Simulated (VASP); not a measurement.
# Al3Ru2 (C2/m) in VASP: single point with PBEsol

Aim: the single point of Al3Ru2 with PBEsol.

All numbers are computed with VASP 6.6.1; they aren't measurements. Logs are shortened: lines on timing, memory, paths and dates and some standing lists are left out, and cuts for length are marked.

### Step 1. The cell of the first run

Symmetry: C2/m, No. 12, monoclinic system. The conventional cell has a = 14.423 Å, b = 3.073 Å, c = 3.073 Å, α = 90.00°, β = 98.85°, γ = 90.00°. Al (site symmetry 2/m) has 8 Ru at 2.57 to 2.72 Å and 6 Al at 2.77 to 3.07 Å within 3.4 Å. Al (site symmetry m) has 5 Ru at 2.48 to 2.86 Å and 9 Al at 2.65 to 3.07 Å within 3.3 Å. Ru (site symmetry m) has 9 Al at 2.48 to 2.86 Å and 5 Ru at 3.02 to 3.07 Å within 3.3 Å.

### Step 2. Single point, PBEsol (shear of c along a, cell held: +6.0 %, then relaxed in part)

INCAR reads:

```
  PREC = Accurate
  ENCUT = 520
  EDIFF = 1E-6
  ISMEAR = 0
  SIGMA = 0.1
  LREAL = F
  LASPH = T
  NELM = 80
  ALGO = Fast
  ISIF = 2
  LWAVE = F
  LCHARG = F
  GGA = PS
  NBANDS = 48
```

KPOINTS reads:

```
regular mesh
0
Gamma
  12 12 4
```

POSCAR reads:

```
Al3Ru2
1.0
    3.0733627996      0.0000000000      0.0000000000
    0.0000000000      3.0733627996      0.0000000000
    0.8550998801      0.0000000000     14.2516646689
Al Ru
6 4
Direct
    0.0000000000      0.0000000000      0.0000000000
    0.4980744079      0.5000000000      0.3062044826
    0.0019255921      0.0000000000      0.1937955174
    0.5000000000      0.5000000000      0.5000000000
   -0.0019255921      0.0000000000      0.8062044826
    0.5019255921      0.5000000000      0.6937955174
    0.5124099543      0.5000000000      0.1057343813
   -0.0124099543      0.0000000000      0.3942656187
    0.0124099543      0.0000000000      0.6057343813
    0.4875900457      0.5000000000      0.8942656187
```

Potentials or basis: VASP PAW PBE potentials, release 64 (Al, Ru_pv).

Command:

```sh
> cat potpaw_PBE.64/Al/POTCAR potpaw_PBE.64/Ru_pv/POTCAR > POTCAR
> mpirun -np 1 vasp_std > vasp.out
```

OUTCAR:

```text
PREC = Accurate
   ENCUT = 520
   EDIFF = 1E-6
   ISMEAR = 0
   LREAL = F
   LASPH = T
   NELM = 80
   ISIF = 2
   GGA = PS

 ion  position               nearest neighbor table
   1  0.000  0.000  0.000-   7 2.57  10 2.57   7 2.57  10 2.57   7 2.72   7 2.72  10 2.72  10 2.72
                             3 2.77   5 2.77
   2  0.498  0.500  0.306-   8 2.48   8 2.48   8 2.54   8 2.54   3 2.65   3 2.65   3 2.75   3 2.75
                             4 2.77   7 2.86
   3  0.002  0.000  0.194-   7 2.48   7 2.48   7 2.54   7 2.54   2 2.65   2 2.65   2 2.75   2 2.75
                             1 2.77   8 2.86
   4  0.500  0.500  0.500-   8 2.57   9 2.57   8 2.57   9 2.57   9 2.72   9 2.72   8 2.72   8 2.72
                             2 2.77   6 2.77
   5  0.998  0.000  0.806-  10 2.48  10 2.48  10 2.54  10 2.54   6 2.65   6 2.65   6 2.75   6 2.75
                             1 2.77   9 2.86
   6  0.502  0.500  0.694-   9 2.48   9 2.48   9 2.54   9 2.54   5 2.65   5 2.65   5 2.75   5 2.75
                             4 2.77  10 2.86
   7  0.512  0.500  0.106-   3 2.48   3 2.48   3 2.54   3 2.54   1 2.57   1 2.57   1 2.72   1 2.72
                             2 2.86  10 3.02
   8  0.988  0.000  0.394-   2 2.48   2 2.48   2 2.54   2 2.54   4 2.57   4 2.57   4 2.72   4 2.72
                             3 2.86   9 3.02
   9  0.012  0.000  0.606-   6 2.48   6 2.48   6 2.54   6 2.54   4 2.57   4 2.57   4 2.72   4 2.72
                             5 2.86   8 3.02
  10  0.488  0.500  0.894-   5 2.48   5 2.48   5 2.54   5 2.54   1 2.57   1 2.57   1 2.72   1 2.72
                             6 2.86   7 3.02

  LATTYP: Found a simple monoclinic cell.
 ALAT       =     3.0733627996
 B/A-ratio  =     1.0000000000
 C/A-ratio  =     4.6454960088
 COS(beta)  =    -0.0598922907

  Lattice vectors:

 A1 = (   3.0733627996,   0.0000000000,   0.0000000000)
 A2 = (   0.0000000000,  -3.0733627996,   0.0000000000)
 A3 = (  -0.8550998801,   0.0000000000, -14.2516646689)

Analysis of symmetry for initial positions (statically):
=====================================================================
 Subroutine PRICEL returns following result:

  LATTYP: Found a base centered monoclinic cell.
 ALAT       =    14.4232671824
 B/A-ratio  =     0.2130836766
 C/A-ratio  =     0.2130836766
 COS(beta)  =    -0.1537975336

  Lattice vectors:

 A1 = (  -1.1091314597,   1.5366813998,   7.1258323345)
 A2 = (  -1.1091314597,  -1.5366813998,   7.1258323345)
 A3 = (   3.0733627996,  -0.0000000000,   0.0000000000)

   2 primitive cells build up your supercell.

 Routine SETGRP: Setting up the symmetry group for a
 simple monoclinic supercell.

 Subroutine GETGRP returns: Found  4 space group operations
 (whereof  4 operations were pure point group operations)
 out of a pool of  4 trial point group operations.

The static configuration has the point symmetry C_2h.

Analysis of symmetry for dynamics (positions and initial velocities):
=====================================================================
 Subroutine PRICEL returns following result:

  LATTYP: Found a base centered monoclinic cell.
 ALAT       =    14.4232671824
 B/A-ratio  =     0.2130836766
 C/A-ratio  =     0.2130836766
 COS(beta)  =    -0.1537975336

  Lattice vectors:

 A1 = (  -1.1091314597,   1.5366813998,   7.1258323345)
 A2 = (  -1.1091314597,  -1.5366813998,   7.1258323345)
 A3 = (   3.0733627996,  -0.0000000000,   0.0000000000)

   2 primitive cells build up your supercell.

 Routine SETGRP: Setting up the symmetry group for a
 simple monoclinic supercell.

 Subroutine GETGRP returns: Found  4 space group operations
 (whereof  4 operations were pure point group operations)
 out of a pool of  4 trial point group operations.

The dynamic configuration has the point symmetry C_2h.

 Subroutine INISYM returns: Found  4 space group operations
 (whereof  4 operations are pure point group operations),
 and found     2 'primitive' translations

----------------------------------------------------------------------------------------

                                     Primitive cell

  volume of cell :      67.3075

  direct lattice vectors                    reciprocal lattice vectors
    -1.109131460  1.536681400  7.125832334     0.000000000  0.325376490  0.070167242
    -1.109131460 -1.536681400  7.125832334    -0.000000000 -0.325376490  0.070167242
     3.073362800 -0.000000000  0.000000000     0.325376490  0.000000000  0.050644652

  length of vectors
     7.373537060  7.373537060  3.073362800     0.332856278  0.332856278  0.329294308

  position of ions in fractional coordinates (direct lattice)
     0.000000000  0.000000000  0.000000000
     0.806204483  0.806204483  0.804278891
     0.193795517  0.193795517  0.195721109
     0.605734381  0.605734381  0.618144336
     0.394265619  0.394265619  0.381855664

  ion indices of the primitive-cell ions
   primitive index   ion index
                 1           1
                 2           5
                 3           3
                 4           9
                 5           8

----------------------------------------------------------------------------------------

 KPOINTS: regular mesh

Automatic generation of k-mesh.
 Grid dimensions read from file:
 generate k-points for:   12   12    4

 Generating k-lattice:

  Cartesian coordinates                     Fractional coordinates (reciprocal lattice)
     0.027114707  0.000000000 -0.001626882     0.083333333  0.000000000  0.000000000
     0.000000000  0.027114707  0.000000000     0.000000000  0.083333333  0.000000000
     0.000000000  0.000000000  0.017541810     0.000000000  0.000000000  0.250000000

  Length of vectors
     0.027163470  0.027114707  0.017541810

  Shift w.r.t. Gamma in fractional coordinates (k-lattice)
     0.000000000  0.000000000  0.000000000

 Subroutine IBZKPT returns following result:
 ===========================================

 Found    182 irreducible k-points:

 Following reciprocal coordinates:
            Coordinates               Weight
  0.000000  0.000000  0.000000      1.000000
  0.083333  0.000000  0.000000      2.000000
  0.166667  0.000000  0.000000      2.000000
  0.250000  0.000000 -0.000000      2.000000
  0.333333  0.000000 -0.000000      2.000000
  0.416667  0.000000 -0.000000      2.000000
[... 16 lines left out ...]
  0.083333  0.250000  0.000000      4.000000
  0.166667  0.250000  0.000000      4.000000
 [... further k-points ...]
   k-points           NKPTS =    182   k-points in BZ     NKDIM =    182   number of bands    NBANDS=     48
   number of dos      NEDOS =    301   number of ions     NIONS =     10
   total plane-waves  NPLWV =  62208
   dimension x,y,z NGX =    24 NGY =   24 NGZ =  108
   dimension x,y,z NGXF=    48 NGYF=   48 NGZF=  216
   ions per type =               6   4
   NGX,Y,Z   is equivalent  to a cutoff of  12.98, 12.98, 12.58 a.u.
   NGXF,Y,Z  is equivalent  to a cutoff of  25.96, 25.96, 25.15 a.u.
 SYSTEM =  unknown system
   PREC   = accura    normal or accurate (medium, high low for compatibility)
   ISTART =      0    job   : 0-new  1-cont  2-samecut
   ICHARG =      2    charge: 1-file 2-atom 10-const
   ISPIN  =      1    spin polarized calculation?
   LNONCOLLINEAR =      F non collinear calculations
   LSORBIT =      F    spin-orbit coupling
   LASPH  =      T    aspherical Exc in radial PAW
   ENCUT  =  520.0 eV  38.22 Ry    6.18 a.u.   5.71  5.71 26.55*2*pi/ulx,y,z
   NELM   =     80;   NELMIN=  2; NELMDL= -5     # of ELM steps
   EDIFF  = 0.1E-05   stopping-criterion for ELM
   LREAL  =      F    real-space projection
   EDIFFG = 0.1E-04   stopping-criterion for IOM
   NSW    =      0    number of steps for IOM
   IBRION =     -1    ionic relax: 0-MD 1-quasi-New 2-CG
   NFREE  =      0    steps in history (QN), initial steepest desc. (CG)
   ISIF   =      2    stress and relaxation
   ISYM   =      2    0-nonsym 1-usesym 2-fastsym
   POTIM  = 0.5000    time-step for ionic-motion
   TEBEG  =    0.0;   TEEND  =   0.0 temperature during run
   PSTRESS=    0.0 pullay stress
   NELECT =      74.0000    total number of electrons
   NUPDOWN=      -1.0000    fix difference up-down
   EMIN   =  10.00;   EMAX   =-10.00  energy-range for DOS
   EFERMI =   0.00;   METHOD = LEGACY
   ISMEAR =     0;   SIGMA  =   0.10  broadening in eV -4-tet -1-fermi 0-gaus
   EFERMI_NEDOS =   21; number of points for ismear=-14 and -15
   IALGO  =     68    algorithm
   IMIX   =      4    mixing-type and parameters
     AMIX     =   0.40;   BMIX     =  1.00
     AMIX_MAG =   1.60;   BMIX_MAG =  1.00
  volume/ion in A,a.u.               =      13.46        90.84
  Fermi-wavevector in a.u.,A,eV,Ry     =   1.341079  2.534272 24.469976  1.798493
  Thomas-Fermi vector in A             =   2.469341
   LORBIT       =      0    0 simple, 1 ext, 2 COOP (PROOUT), +10 PAW based schemes
   GGA     = PS    functional components
   LHFCALC =     F    Hartree Fock is set to
   AEXX    =    0.0000 exact exchange contribution
   IVDW    =     0    specifies the selected vdW correction
   LEPSILON=     F    determine dielectric tensor
   LRPA    =     F    only Hartree local field effects (RPA)
 non-spin polarized calculation
 RMM-DIIS sequential band-by-band and
 Gauss-broadening in eV      SIGMA  =   0.10
  energy-cutoff  :      520.00
  volume of cell :      134.61
 maximum number of plane-waves:      3660
   NGX = 11   NGY = 11   NGZ = 53

 number of electron      73.9999992 magnetization

 Free energy of the ion-electron system (eV)
  ---------------------------------------------------
  ext. energy  EPLUGINS =         0.00000000
  ---------------------------------------------------
  free energy    TOTEN  =       -71.76687823 eV

  energy without entropy =      -71.74827740  energy(sigma->0) =      -71.75757782

 E-fermi :  10.4666     XC(G=0): -12.3148

 val. band max:       10.4644589303   @ k =  -0.4167   0.4167   0.2500
 cond. band min:      10.4765116661   @ k =  -0.4167   0.3333   0.2500
 fundamental gap:      0.0120527358
 Fermi energy:        10.4666174677

 k-point     1 :       0.0000    0.0000    0.0000
  band No.  band energies     occupation
      1     -31.4525      2.00000
      2     -31.4508      2.00000
      3     -31.4009      2.00000
      4     -31.4004      2.00000
      5     -31.3919      2.00000
      6     -31.3918      2.00000
[... 40 lines left out ...]
     47      16.4774      0.00000
     48      16.5151      0.00000

 k-point     2 :       0.0833    0.0000    0.0000
  band No.  band energies     occupation
      1     -31.4519      2.00000
      2     -31.4503      2.00000
      3     -31.4094      2.00000
      4     -31.4090      2.00000
      5     -31.3910      2.00000
      6     -31.3909      2.00000
[... 40 lines left out ...]
     47      16.2563      0.00000
     48      16.7494      0.00000

 k-point     3 :       0.1667    0.0000    0.0000
  band No.  band energies     occupation
      1     -31.4525      2.00000
      2     -31.4513      2.00000
      3     -31.4353      2.00000
      4     -31.4351      2.00000
      5     -31.4108      2.00000
      6     -31.4105      2.00000
[... 40 lines left out ...]
     47      16.4091      0.00000
     48      16.9612      0.00000

 k-point     4 :       0.2500    0.0000   -0.0000
  band No.  band energies     occupation
      1     -31.4735      2.00000
      2     -31.4733      2.00000
      3     -31.4686      2.00000
      4     -31.4681      2.00000
      5     -31.4291      2.00000
      6     -31.4282      2.00000
[... 958 lines left out ...]
     47      16.3085      0.00000
     48      17.1132      0.00000

 k-point    23 :       0.0833    0.2500    0.0000
  band No.  band energies     occupation
      1     -31.4718      2.00000
      2     -31.4718      2.00000
      3     -31.4622      2.00000
      4     -31.4622      2.00000
      5     -31.4425      2.00000
      6     -31.4414      2.00000
[... 40 lines left out ...]
     47      15.7772      0.00000
     48      15.9982      0.00000

 k-point    24 :       0.1667    0.2500    0.0000
  band No.  band energies     occupation
      1     -31.4688      2.00000
      2     -31.4687      2.00000
      3     -31.4593      2.00000
      4     -31.4593      2.00000
      5     -31.4435      2.00000
      6     -31.4427      2.00000
[... 40 lines left out ...]
     47      16.0615      0.00000
     48      16.2326      0.00000

 [... further k-points ...]

------------------------ aborting loop because EDIFF is reached ----------------------------------------

  FORCE on cell =-STRESS in cart. coord.  units (eV):
  Direction    XX          YY          ZZ          XY          YZ          ZX
  --------------------------------------------------------------------------------------
  -------------------------------------------------------------------------------------
  Total        0.2969286      0.8255918      0.7233415      0.0000000      0.0000000     -6.2257711
  in kB        3.5340234      9.8261341      8.6091585      0.0000000      0.0000000    -74.0986812
  external PRESSURE =       7.3231054 kB  Pullay stress =       0.0000000 kB

 VOLUME and BASIS-vectors are now :
 -----------------------------------------------------------------------------
  energy-cutoff  :      520.00
  volume of cell :      134.61
      direct lattice vectors                 reciprocal lattice vectors
     3.073362800  0.000000000  0.000000000     0.325376490  0.000000000 -0.019522589
     0.000000000  3.073362800  0.000000000     0.000000000  0.325376490  0.000000000
     0.855099880  0.000000000 14.251664669     0.000000000  0.000000000  0.070167242

 POSITION                                       TOTAL-FORCE (eV/Angst)
 -----------------------------------------------------------------------------------
      0.00000      0.00000      0.00000        -0.000000     -0.000000      0.000000
      1.79260      1.53668      4.36392         0.005035     -0.000000     -0.005837
      0.17163      0.00000      2.76191        -0.005035     -0.000000      0.005837
      1.96423      1.53668      7.12583        -0.000000      0.000000     -0.000000
      3.75683      0.00000     11.48976         0.005035      0.000000     -0.005837
      2.13586      1.53668      9.88774        -0.005035     -0.000000      0.005837
      1.66524      1.53668      1.50689         0.000609      0.000000     -0.003706
      3.37236      0.00000      5.61894        -0.000609     -0.000000      0.003706
      0.55610      0.00000      8.63272         0.000609      0.000000     -0.003706
      2.26323      1.53668     12.74477        -0.000609      0.000000      0.003706
 -----------------------------------------------------------------------------------
    total drift:                                0.000000      0.000000      0.000000

  FREE ENERGIE OF THE ION-ELECTRON SYSTEM (eV)
  ---------------------------------------------------
  free  energy   TOTEN  =       -71.7668782303 eV

  energy  without entropy=      -71.7482774037  energy(sigma->0) =      -71.75757782
```

It took 30 min on 1 thread of Oxide Virtual Turin-like, shared host; peak memory 0.82 GiB.

What came out:

```
Free energy            : -71.7669 eV
Pressure               : 0.7 GPa
Largest force          : 0.008 eV/Å
Band gap on the k mesh : zero (bands 37 and 38 overlap by 1.83 eV)
```

Forces on the atoms (eV/Å):
```
Al   0.000  0.000  0.000
Al   0.005  0.000 -0.006
Al  -0.005  0.000  0.006
Al   0.000  0.000  0.000
Al   0.005  0.000 -0.006
Al  -0.005  0.000  0.006
Ru   0.001  0.000 -0.004
Ru  -0.001  0.000  0.004
Ru   0.001  0.000 -0.004
Ru  -0.001  0.000  0.004
```

Caveat: the cell differs from its parent crystal (shear of c along a, cell held: +6.0 %, then relaxed in part); the PAW data sets were made with another functional, which shifts forces and pressure a little.
